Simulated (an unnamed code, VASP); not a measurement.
P: VASP beside the unnamed code

```
CELL_PARAMETERS angstrom
-1.71183 2.52215 1.85371
1.71183 -2.52215 1.85371
1.71183 2.52215 -1.85371
ATOMIC_POSITIONS crystal
P 0.79848 0.04848 0.75000
P 0.20152 0.95152 0.25000
```

Alike in both runs: functional PBE; k mesh 18 × 18 × 18; occupations gaussian, width 0.1 eV; no spin polarisation.

The unnamed code relaxed the structure, and its values are those at the end. VASP's run is a single point on that final structure, the one shown.

```csv
,VASP,unnamed code
version,VASP 6.6.1,unnamed code
potentials or method,"VASP PAW PBE potentials, release 64 (P)","scalar-relativistic, plane waves, PAW"
plane-wave cutoff (eV),520,420
valence electrons in the cell,10,10
```

```tsv
	VASP	unnamed code	unnamed code less VASP
gap on the k mesh at the Fermi level (eV)	none	none	-
pressure (GPa)	-0.2	0.0	+0.26
rms of the force components (eV/Å)	0.029	0.001	-0.0282
```

A gap of «none» marks a metal or a gap that the smearing closes.

How long it took:

- unnamed code: 99 s of wall time on 1 thread of an Intel Xeon Platinum 8488C (Sapphire Rapids), started by `dft run input.yaml --threads 1 --pin off --max-ram 2560MiB --backend cpu --events-out ev --progress --plain --runs-dir out`.

Each time is that of a single run on a shared host, so it is rough. The unnamed code's time covers its whole relaxation, of 11 steps. The unnamed code was a development build. These times show the scale of the cost.
